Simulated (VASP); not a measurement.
Set up this calculation in VASP 6.6.1, as the native input.

```
Task                   : relaxation of cell and atoms
Functional             : PBE
Dispersion             : D3(BJ)
Potentials or basis    : VASP PAW PBE potentials, release 64 (Mo_sv)
Cutoff                 : 500 eV
k mesh                 : 18 × 18 × 18
Occupations            : gaussian, width 0.1 eV
Spin                   : no spin polarisation
Dipole correction      : no
Further INCAR settings : ALGO = Normal; EDIFF = 1e-07; IBRION = 2; EDIFFG = -0.002; NSW = 100; ISIF = 3
```

The structure of Mo lies in POSCAR:

```
Mo
1.0
   -1.5650000000      1.5650000000      1.5650000000
    1.5650000000     -1.5650000000      1.5650000000
    1.5650000000      1.5650000000     -1.5650000000
Mo
1
Direct
    0.0000000000      0.0000000000      0.0000000000
```

The input as run:

INCAR

```
  PREC = Accurate
  ENCUT = 500
  EDIFF = 1E-7
  ISMEAR = 0
  SIGMA = 0.1
  LREAL = F
  LASPH = T
  NELM = 120
  ALGO = Normal
  ISIF = 3
  LWAVE = F
  LCHARG = F
  GGA = PE
  IVDW = 12
  IBRION = 2
  NSW = 100
  EDIFFG = -0.002
  GGA_COMPAT = F
  NELMIN = 4
```

KPOINTS

```
Automatic mesh
0
Gamma
  18 18 18
```

Potentials or basis: VASP PAW PBE potentials, release 64 (Mo_sv).

Command:

```sh
$ cat potpaw_PBE.64/Mo_sv/POTCAR > POTCAR
$ mpirun -np 1 vasp_std > vasp.out
```

Results of the run:

The relaxed volume is 15.37 Å³/atom and the relaxed cell is a = 2.713 Å, b = 2.713 Å, c = 2.713 Å, α = 109.47°, β = 109.47°, γ = 109.47°. The space group after relaxing (to 0.1 Å) is Im-3m (No. 229), the energy gained by relaxing is 0.1 meV/atom and the ionic steps are 3. The pressure after relaxing is 0.0 GPa, the band gap on the k mesh is zero (bands 7 and 8 overlap by 5.48 eV) and the dispersion energy per atom is -0.727 eV.

Wall time 56 s on 1 thread of Intel Xeon 8481C, on a shared host, peak memory 0.16 GiB.
